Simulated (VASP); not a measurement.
# TiPbO3 (P1) in VASP: a series of runs

The runs below take TiPbO3 through single point, with PBE.

Program: VASP 6.6.1. These are calculated values, not measurements. Logs are shortened: lines on timing, memory, paths and dates and some standing lists are left out, and cuts for length are marked.

**1. The cell of the first run**

The typed cell holds 40 atoms: a = 7.759 Å, b = 7.759 Å, c = 8.572 Å, α = 90.00°, β = 90.00°, γ = 90.00°.

**2. Single point, PBE (atoms moved at random)**

Contents of INCAR:

```
GGA      = PE             # functional
ISMEAR   = 0              # smearing method
SIGMA    = 0.03           # smearing width, eV
LWAVE    = F              # write WAVECAR
LCHARG   = F              # write CHGCAR
ISIF     = 2              # what is computed and relaxed
ISYM     = 0            
PREC     = Normal         # precision mode
LASPH    = T              # aspherical terms in the spheres
LREAL    = Auto         
ALGO     = Normal         # electronic algorithm
EDIFF    = 1E-5           # SCF threshold, eV
NELM     = 120            # most SCF steps
GGA_COMPAT= F            
ENCUT    = 460            # plane-wave cutoff, eV
EFERMI   = MIDGAP       
ROPT     = -0.00025 -0.00025 -0.00025
```

Contents of KPOINTS:

```
k-points
0
Gamma
  1 1 1
```

Contents of POSCAR:

```
TiPbO3
1.0
    7.7591038000      0.0000000000      0.0000000000
    0.0000000000      7.7591038000      0.0000000000
    0.0000000000      0.0000000000      8.5717752400
Pb Ti O
8 8 24
Direct
    0.0028660000     -0.0060440000      0.0579400000
   -0.0055930000     -0.0044000000      0.5649120000
   -0.0008690000      0.4981600000      0.0618430000
    0.0017430000      0.5052950000      0.5593270000
    0.5016450000      0.0025280000      0.0694160000
    0.5016430000      0.0005950000      0.5645150000
    0.5015490000      0.5006390000      0.0586540000
    0.4978800000      0.5011310000      0.5622060000
    0.2545530000      0.2547760000      0.2889110000
    0.2497540000      0.2495470000      0.7896920000
    0.2439350000      0.7526900000      0.2988520000
    0.2489320000      0.7545900000      0.7854260000
    0.7502750000      0.2529740000      0.2900470000
    0.7519760000      0.2534510000      0.7910660000
    0.7521350000      0.7551570000      0.2917280000
    0.7448500000      0.7526890000      0.7874640000
    0.2540210000      0.2489210000      0.4936750000
    0.2562540000      0.2482800000      0.9942450000
    0.2530180000      0.7520500000      0.4982320000
    0.2531400000      0.7447180000      0.9981410000
    0.7481510000      0.2441610000      0.4994220000
    0.7463780000      0.2499760000      1.0010980000
    0.7481800000      0.7522450000      0.4978820000
    0.7544480000      0.7431610000      0.9983070000
    0.2487910000     -0.0027110000      0.2408860000
    0.2454280000     -0.0027490000      0.7492650000
    0.2592210000      0.5084090000      0.2475800000
    0.2401560000      0.4967390000      0.7494390000
    0.7563670000     -0.0050340000      0.2473040000
    0.7473180000      0.0002910000      0.7450120000
    0.7478550000      0.4917890000      0.2517170000
    0.7494430000      0.5000590000      0.7478010000
   -0.0086120000      0.2541650000      0.2470690000
   -0.0024110000      0.2473780000      0.7467750000
   -0.0010500000      0.7508610000      0.2441210000
   -0.0030720000      0.7490660000      0.7464080000
    0.4981180000      0.2518590000      0.2460660000
    0.5023720000      0.2487970000      0.7437310000
    0.5003150000      0.7493620000      0.2410980000
    0.4967270000      0.7518240000      0.7495890000
```

Potentials or basis: VASP PAW PBE potentials, release 64 (Pb_d, Ti_sv, O).

The run is started by

```
$ cat potpaw_PBE.64/Pb_d/POTCAR potpaw_PBE.64/Ti_sv/POTCAR potpaw_PBE.64/O/POTCAR > POTCAR
$ mpirun -np 8 vasp_std > vasp.out
```

OUTCAR:

```text
GGA = PE
   ISMEAR = 0
   ISIF = 2
   ISYM = 0
   PREC = Normal
   LASPH = T
   LREAL = Auto
   EDIFF = 1E-5
   NELM = 120
   ENCUT = 460
   EFERMI = MIDGAP

 Found      1 irreducible k-points:

 Following reciprocal coordinates:
            Coordinates               Weight
  0.000000  0.000000  0.000000      1.000000
   k-points           NKPTS =      1   k-points in BZ     NKDIM =      1   number of bands    NBANDS=    216
   number of dos      NEDOS =    301   number of ions     NIONS =     40
   total plane-waves  NPLWV =  84672
   dimension x,y,z NGX =    42 NGY =   42 NGZ =   48
   dimension x,y,z NGXF=    84 NGYF=   84 NGZF=   96
   ions per type =               8   8  24
   NGX,Y,Z   is equivalent  to a cutoff of   9.00,  9.00,  9.31 a.u.
   NGXF,Y,Z  is equivalent  to a cutoff of  18.00, 18.00, 18.62 a.u.
 SYSTEM =  unknown system
   PREC   = normal    normal or accurate (medium, high low for compatibility)
   ISTART =      0    job   : 0-new  1-cont  2-samecut
   ICHARG =      2    charge: 1-file 2-atom 10-const
   ISPIN  =      1    spin polarized calculation?
   LNONCOLLINEAR =      F non collinear calculations
   LSORBIT =      F    spin-orbit coupling
   LASPH  =      T    aspherical Exc in radial PAW
   ENCUT  =  460.0 eV  33.81 Ry    5.81 a.u.  13.57 13.57 14.99*2*pi/ulx,y,z
   NELM   =    120;   NELMIN=  2; NELMDL= -5     # of ELM steps
   EDIFF  = 0.1E-04   stopping-criterion for ELM
   LREAL  =      T    real-space projection
   EDIFFG = 0.1E-03   stopping-criterion for IOM
   NSW    =      0    number of steps for IOM
   IBRION =     -1    ionic relax: 0-MD 1-quasi-New 2-CG
   NFREE  =      0    steps in history (QN), initial steepest desc. (CG)
   ISIF   =      2    stress and relaxation
   ISYM   =      0    0-nonsym 1-usesym 2-fastsym
   POTIM  = 0.5000    time-step for ionic-motion
   TEBEG  =    0.0;   TEEND  =   0.0 temperature during run

   SCALEE = 1.0000    scale energy and forces
   PSTRESS=    0.0 pullay stress
   NELECT =     352.0000    total number of electrons
   NUPDOWN=      -1.0000    fix difference up-down
   EMIN   =  10.00;   EMAX   =-10.00  energy-range for DOS
   EFERMI =   0.00;   METHOD = MIDGAP
   ISMEAR =     0;   SIGMA  =   0.03  broadening in eV -4-tet -1-fermi 0-gaus
   EFERMI_NEDOS =   21; number of points for ismear=-14 and -15
   IALGO  =     38    algorithm
   IMIX   =      4    mixing-type and parameters
     AMIX     =   0.40;   BMIX     =  1.00
     AMIX_MAG =   1.60;   BMIX_MAG =  1.00
  volume/ion in A,a.u.               =      12.90        87.06
  Fermi-wavevector in a.u.,A,eV,Ry     =   1.441090  2.723265 28.255766  2.076740
  Thomas-Fermi vector in A             =   2.559761
   LORBIT       =      0    0 simple, 1 ext, 2 COOP (PROOUT), +10 PAW based schemes
   GGA     = PE    functional components
   LHFCALC =     F    Hartree Fock is set to
   AEXX    =    0.0000 exact exchange contribution
   IVDW    =     0    specifies the selected vdW correction
   LEPSILON=     F    determine dielectric tensor
   LRPA    =     F    only Hartree local field effects (RPA)

   CSHIFT  =0.1000    complex shift for real part using Kramers Kronig

   OMEGAMAX=  -1.0    maximum frequency
 non-spin polarized calculation
 Gauss-broadening in eV      SIGMA  =   0.03
  energy-cutoff  :      460.00
  volume of cell :      516.05
 maximum number of plane-waves:     11549
   NGX = 27   NGY = 27   NGZ = 29

 number of electron     351.9999861 magnetization

 Free energy of the ion-electron system (eV)
  ---------------------------------------------------
  ext. energy  EPLUGINS =         0.00000000
  ---------------------------------------------------
  free energy    TOTEN  =      -300.78389538 eV

  energy without entropy =     -300.78389538  energy(sigma->0) =     -300.78389538

 E-fermi :   6.8261     XC(G=0): -11.2033

 val. band max:        6.0433272659   @ k =   0.0000   0.0000   0.0000
 cond. band min:       7.6088758502   @ k =   0.0000   0.0000   0.0000
 fundamental gap:      1.5655485844
 Fermi energy:         6.8261015580

 k-point     1 :       0.0000    0.0000    0.0000
  band No.  band energies     occupation
      1     -51.0196      2.00000
      2     -50.9926      2.00000
      3     -50.9446      2.00000
      4     -50.9238      2.00000
      5     -50.9113      2.00000
      6     -50.8832      2.00000
[... 180 lines left out ...]
    187       9.0504      0.00000
    188       9.0571      0.00000
 [bands above 188 left out]

------------------------ aborting loop because EDIFF is reached ----------------------------------------

  FORCE on cell =-STRESS in cart. coord.  units (eV):
  Direction    XX          YY          ZZ          XY          YZ          ZX
  --------------------------------------------------------------------------------------
  -------------------------------------------------------------------------------------
  Total       11.3727018     12.4884597     18.3813522     -0.0799480      0.8275201      0.1132295
  in kB       35.3085867     38.7726568     57.0681956     -0.2482129      2.5691842      0.3515413
  external PRESSURE =      43.7164797 kB  Pullay stress =       0.0000000 kB

 VOLUME and BASIS-vectors are now :
 -----------------------------------------------------------------------------
  energy-cutoff  :      460.00
  volume of cell :      516.05
      direct lattice vectors                 reciprocal lattice vectors
     7.759103800  0.000000000  0.000000000     0.128880864  0.000000000  0.000000000
     0.000000000  7.759103800  0.000000000     0.000000000  0.128880864  0.000000000
     0.000000000  0.000000000  8.571775240     0.000000000  0.000000000  0.116661948

 POSITION                                       TOTAL-FORCE (eV/Angst)
 -----------------------------------------------------------------------------------
      0.02224      7.71221      0.49665        -0.023427      0.150589      0.023912
      7.71571      7.72496      4.84230        -0.089076      0.462382     -0.258093
      7.75236      3.86528      0.53010        -0.002865      0.117787     -0.162156
      0.01352      3.92064      4.79443        -0.250239     -0.399452      0.168119
      3.89232      0.01962      0.59502        -0.100895     -0.378763     -0.432576
      3.89230      0.00462      4.83890         0.095032      0.349280     -0.324120
[... 32 lines left out ...]
      3.88200      5.81438      2.06664         0.287163      0.129991      0.310505
      3.85416      5.83348      6.42531         0.161738     -0.278168     -0.601080
 -----------------------------------------------------------------------------------
    total drift:                               -0.018558      0.005316      0.006315

  FREE ENERGIE OF THE ION-ELECTRON SYSTEM (eV)
  ---------------------------------------------------
  free  energy   TOTEN  =      -300.7838953821 eV

  energy  without entropy=     -300.7838953821  energy(sigma->0) =     -300.78389538
```

It took 36 s on 8 MPI ranks of Intel Xeon Platinum 8488C (Sapphire Rapids), shared host; peak memory 0.14 GiB.

Results:

```yaml
Free_energy: -300.7839 eV
Pressure: 4.4 GPa
Largest_force: 2.970 eV/Å
Band_gap_on_the_k_mesh: 1.57 eV
```

Forces in eV/Å, atoms in the order of the input:
```
Pb  -0.023  0.151  0.024
Pb  -0.089  0.462 -0.258
Pb  -0.003  0.118 -0.162
Pb  -0.250 -0.399  0.168
Pb  -0.101 -0.379 -0.433
Pb   0.095  0.349 -0.324
Pb  -0.045  0.390  0.012
Pb   0.183 -0.288 -0.107
Ti  -0.558 -0.049  0.630
Ti   0.229  0.340  0.854
Ti   0.814  0.108 -1.992
Ti  -0.079 -0.448  2.935
Ti   0.236 -0.040  1.494
Ti  -0.134  0.088  1.376
Ti  -0.838 -0.359  0.238
Ti   0.434 -0.134  2.158
O   -0.098  0.049 -0.075
O   -0.206  0.057  0.098
O   -0.138 -0.079  1.615
O   -0.281  0.178 -1.604
O   -0.073  0.035 -0.415
O    0.118 -0.006 -0.940
O    0.040 -0.086  0.193
O   -0.046  0.121 -1.037
O   -0.067  0.485  0.150
O   -0.031  0.295 -0.539
O   -0.486 -0.882  0.022
O    0.240  0.059 -0.724
O   -0.229  0.219 -0.364
O    0.044 -0.252 -0.177
O   -0.026  0.965 -0.399
O   -0.054  0.070 -0.535
O    1.357 -0.204 -0.394
O    0.146 -0.084 -0.305
O    0.144 -0.367  0.174
O   -0.004  0.013 -0.588
O   -0.234 -0.346 -0.230
O   -0.437 -0.003 -0.246
O    0.287  0.130  0.311
O    0.162 -0.278 -0.601
```

Caveat: the k points lie up to 0.81 Å⁻¹ apart; the cell differs from its parent crystal (atoms moved at random); the cutoff is under 1.25 times the usual one of these potentials, so pressure, stress and relaxed cells hold a basis-set (Pulay) error; spin-orbit coupling is left out, which moves the levels of the heavy elements; an odd mesh through Γ misses points on the zone boundary, where band edges can lie; forces of over 1 eV/Å act on the atoms, so gaps and moduli don't describe the material at rest.

**3. Single point, PBE (atoms moved at random)**

Contents of INCAR:

```
GGA      = PE             # functional
ISMEAR   = 0              # smearing method
SIGMA    = 0.03           # smearing width, eV
LWAVE    = F              # write WAVECAR
LCHARG   = F              # write CHGCAR
ISIF     = 2              # what is computed and relaxed
ISYM     = 0            
PREC     = Accurate       # precision mode
LASPH    = T              # aspherical terms in the spheres
LREAL    = F              # projectors in reciprocal space
ALGO     = Normal         # electronic algorithm
EDIFF    = 1E-7           # SCF threshold, eV
NELM     = 120            # most SCF steps
GGA_COMPAT= F            
ENCUT    = 640            # plane-wave cutoff, eV
EFERMI   = MIDGAP
```

KPOINTS is that of step 2.

POSCAR is that of step 2.

Potentials or basis: VASP PAW PBE potentials, release 64 (Pb_d, Ti_sv, O).

The run is started by

```
$ cat potpaw_PBE.64/Pb_d/POTCAR potpaw_PBE.64/Ti_sv/POTCAR potpaw_PBE.64/O/POTCAR > POTCAR
$ mpirun -np 8 vasp_std > vasp.out
```

OUTCAR:

```text
GGA = PE
   ISMEAR = 0
   ISIF = 2
   ISYM = 0
   PREC = Accurate
   LASPH = T
   LREAL = F
   EDIFF = 1E-7
   NELM = 120
   ENCUT = 640
   EFERMI = MIDGAP

 ion  position               nearest neighbor table
   1  0.003  0.994  0.058-  25 2.47  35 2.47  29 2.51  33 2.59  24 2.79  20 2.79  18 2.84  22 2.85
                            15 3.35  11 3.36   9 3.44  13 3.44   3 3.85   5 3.87   5 3.89   3 3.91
   2  0.994  0.996  0.565-  30 2.46  36 2.47  34 2.50  26 2.51  23 2.75  21 2.77  19 2.81  17 2.88
                            16 3.31  12 3.31  14 3.36  10 3.39   4 3.81   6 3.82   6 3.94   4 3.96
   3  0.999  0.498  0.062-  33 2.47  35 2.51  31 2.54  27 2.57  24 2.74  22 2.80  20 2.80  18 2.84
                            13 3.34   9 3.36  15 3.40  11 3.41   1 3.85   7 3.86   7 3.90   1 3.91
   4  0.002  0.505  0.559-  28 2.47  36 2.48  32 2.54  34 2.57  19 2.78  23 2.80  17 2.85  21 2.87
                            12 3.34  16 3.39  14 3.39  10 3.40  11 3.49   2 3.81   8 3.85   8 3.91
   5  0.502  0.003  0.069-  25 2.45  39 2.45  37 2.46  29 2.50  22 2.76  18 2.77  20 2.84  24 2.88
                             9 3.32  13 3.33  15 3.33  11 3.41   7 3.87   1 3.87   1 3.89   7 3.90
   6  0.502  0.001  0.565-  30 2.46  38 2.46  40 2.50  26 2.54  21 2.75  23 2.77  19 2.79  17 2.79
                            16 3.30  12 3.33  10 3.36  14 3.38   2 3.82   8 3.88   8 3.88   2 3.94
[... 445 lines left out ...]
 [bands above 188 left out]

------------------------ aborting loop because EDIFF is reached ----------------------------------------

  FORCE on cell =-STRESS in cart. coord.  units (eV):
  Direction    XX          YY          ZZ          XY          YZ          ZX
  --------------------------------------------------------------------------------------
  -------------------------------------------------------------------------------------
  Total       13.0009029     14.1237196     20.1725547     -0.0849992      0.8288054      0.0977980
  in kB       40.3636283     43.8496137     62.6293039     -0.2638953      2.5731746      0.3036313
  external PRESSURE =      48.9475153 kB  Pullay stress =       0.0000000 kB

 VOLUME and BASIS-vectors are now :
 -----------------------------------------------------------------------------
  energy-cutoff  :      640.00
  volume of cell :      516.05
      direct lattice vectors                 reciprocal lattice vectors
     7.759103800  0.000000000  0.000000000     0.128880864  0.000000000  0.000000000
     0.000000000  7.759103800  0.000000000     0.000000000  0.128880864  0.000000000
     0.000000000  0.000000000  8.571775240     0.000000000  0.000000000  0.116661948

 POSITION                                       TOTAL-FORCE (eV/Angst)
 -----------------------------------------------------------------------------------
      0.02224      7.71221      0.49665        -0.020904      0.150564      0.024640
      7.71571      7.72496      4.84230        -0.093726      0.455685     -0.262765
      7.75236      3.86528      0.53010        -0.001785      0.109599     -0.165442
      0.01352      3.92064      4.79443        -0.247629     -0.398460      0.173019
      3.89232      0.01962      0.59502        -0.097083     -0.372078     -0.430062
      3.89230      0.00462      4.83890         0.099829      0.349666     -0.315193
[... 32 lines left out ...]
      3.88200      5.81438      2.06664         0.288306      0.129694      0.311508
      3.85416      5.83348      6.42531         0.162358     -0.278155     -0.600229
 -----------------------------------------------------------------------------------
    total drift:                               -0.002143     -0.000051     -0.003537

  FREE ENERGIE OF THE ION-ELECTRON SYSTEM (eV)
  ---------------------------------------------------
  free  energy   TOTEN  =      -300.8034895498 eV

  energy  without entropy=     -300.8034895498  energy(sigma->0) =     -300.80348955
```

It took 68 s on 8 MPI ranks of Intel Xeon Platinum 8488C (Sapphire Rapids), shared host; peak memory 0.24 GiB.

Results:

```yaml
Free_energy: -300.8035 eV
Pressure: 4.9 GPa
Largest_force: 2.975 eV/Å
Band_gap_on_the_k_mesh: 1.57 eV
```

Forces in eV/Å, atoms in the order of the input:
```
Pb  -0.021  0.151  0.025
Pb  -0.094  0.456 -0.263
Pb  -0.002  0.110 -0.165
Pb  -0.248 -0.398  0.173
Pb  -0.097 -0.372 -0.430
Pb   0.100  0.350 -0.315
Pb  -0.046  0.393  0.012
Pb   0.175 -0.291 -0.109
Ti  -0.553 -0.048  0.635
Ti   0.230  0.344  0.852
Ti   0.807  0.110 -1.991
Ti  -0.076 -0.447  2.940
Ti   0.239 -0.036  1.496
Ti  -0.133  0.089  1.374
Ti  -0.836 -0.353  0.238
Ti   0.432 -0.131  2.161
O   -0.100  0.050 -0.077
O   -0.207  0.056  0.096
O   -0.140 -0.080  1.615
O   -0.283  0.178 -1.610
O   -0.071  0.038 -0.419
O    0.120 -0.008 -0.946
O    0.041 -0.088  0.191
O   -0.048  0.122 -1.040
O   -0.065  0.482  0.150
O   -0.029  0.293 -0.538
O   -0.487 -0.880  0.023
O    0.241  0.058 -0.725
O   -0.229  0.215 -0.363
O    0.043 -0.254 -0.177
O   -0.022  0.960 -0.401
O   -0.057  0.068 -0.535
O    1.352 -0.203 -0.391
O    0.146 -0.083 -0.306
O    0.146 -0.365  0.175
O   -0.003  0.013 -0.589
O   -0.235 -0.346 -0.230
O   -0.440 -0.002 -0.245
O    0.288  0.130  0.312
O    0.162 -0.278 -0.600
```

Stress tensor (GPa, compression positive):
```
 4.04 -0.03  0.03
-0.03  4.38  0.26
 0.03  0.26  6.26
```

Caveat: the k points lie up to 0.81 Å⁻¹ apart; the cell differs from its parent crystal (atoms moved at random); spin-orbit coupling is left out, which moves the levels of the heavy elements; an odd mesh through Γ misses points on the zone boundary, where band edges can lie; forces of over 1 eV/Å act on the atoms, so gaps and moduli don't describe the material at rest.
